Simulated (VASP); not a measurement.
Set up this calculation in VASP 6.6.1, as the native input.

| Quantity | Value |
| --- | --- |
| Task | single point |
| Functional | LDA |
| Potentials or basis | VASP PAW LDA potentials, release 64 (Al, N) |
| Cutoff | 520 eV |
| k mesh | 9 × 9 × 1 |
| Occupations | gaussian, width 0.02 eV |
| Spin | no spin polarisation |
| Dipole correction | yes |
| Further INCAR settings | ALGO = Normal; EDIFF = 1e-06; NBANDS = 11; NELMDL = -8 |

The structure of AlN lies in POSCAR:

```
AlN
1.0
    3.2450000000      0.0000000000      0.0000000000
   -1.6225000000      2.8102524353      0.0000000000
    0.0000000000      0.0000000000     28.0000000000
Al N
1 1
Direct
    0.3333333333      0.6666666667      0.5178571429
    0.6666666667      0.3333333333      0.4821428571
```

These files were run (other wordings do the same):

INCAR

```
ALGO = Normal
DIPOL = 0.5 0.5 0.500
EDIFF = 1E-6
ENCUT = 520
GGA_COMPAT = False
IDIPOL = 3
ISIF = 2
ISMEAR = 0
LASPH = True
LCHARG = True
LDIPOL = True
LELF = True
LREAL = False
LVACPOTAV = True
LVHAR = True
LWAVE = False
NBANDS = 11
NELM = 120
NELMDL = -8
PREC = Accurate
SIGMA = 0.02
```

KPOINTS

```
k-points
0
Gamma
  9 9 1
```

Potentials or basis: VASP PAW LDA potentials, release 64 (Al, N).

The run is started by

```console
$ cat potpaw_LDA.64/Al/POTCAR potpaw_LDA.64/N/POTCAR > POTCAR
$ mpirun -np 1 vasp_std > vasp.out
```

Results of the run:

| Item | Value |
| --- | --- |
| Largest force | 6.246 eV/Å |
| Band gap on the k mesh | zero (filled and empty bands touch) |

Wall time 57 s on 1 thread of Intel Xeon 8481C, with other jobs on the host, peak memory 0.27 GiB.
